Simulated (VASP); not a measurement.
Input of a VASP 6.6.1 run:

INCAR

```
PREC = Accurate
ENCUT = 400
EDIFF = 1E-6
ISMEAR = 0
SIGMA = 0.05
LREAL = F
LASPH = T
NELM = 120
ALGO = Normal
ISIF = 2
LWAVE = F
LCHARG = F
LDIPOL = T
IDIPOL = 3
DIPOL = 0.5 0.5 0.500
GGA = PE
IVDW = 12
NBANDS = 35
GGA_COMPAT = F
NELMDL = -8
```

The input KPOINTS:

```
regular mesh
0
Gamma
  9 9 1
```

Contents of POSCAR:

```
SnS2
1.0
    3.6758468809      0.0000000000      0.0000000000
   -1.8379234404      3.1833767793      0.0000000000
    0.0000000000      0.0000000000     26.0915383601
S Sn
4 2
Direct
    0.0000000000      0.0000000000      0.3316883300
    0.6666666667      0.3333333333      0.4449506440
    0.0000000000      0.0000000000      0.5550560303
    0.3333333333      0.6666666667      0.6682948165
    0.3333333333      0.6666666667      0.3883474651
    0.6666666667      0.3333333333      0.6116760462
```

Potentials or basis: VASP PAW PBE potentials, release 64 (S, Sn_d).

Command:

```sh
$ cat potpaw_PBE.64/S/POTCAR potpaw_PBE.64/Sn_d/POTCAR > POTCAR
$ mpirun -np 1 vasp_std > vasp.out
```

Q: What does it give for the band gap on the k mesh?

A: 1.53 eV (least direct gap 1.71 eV).

Q: What does it give for the largest force?

A: 0.013 eV/Å.

Q: What does it give for the dispersion energy per atom?

A: -0.276 eV.

Forces in eV/Å, atoms in the order of the input:
```
S    0.000  0.000 -0.013
S    0.000  0.000 -0.001
S    0.000  0.000 -0.002
S    0.000  0.000  0.008
Sn   0.000  0.000  0.012
Sn   0.000  0.000 -0.005
```

Caveat: spin-orbit coupling is left out, which moves the levels of the heavy elements.

The PBE+D3(BJ) single point behind this (6 atoms in its input) needed 98 s on one MPI rank of Intel Xeon Platinum 8375C (Ice Lake). The host was shared with other jobs.
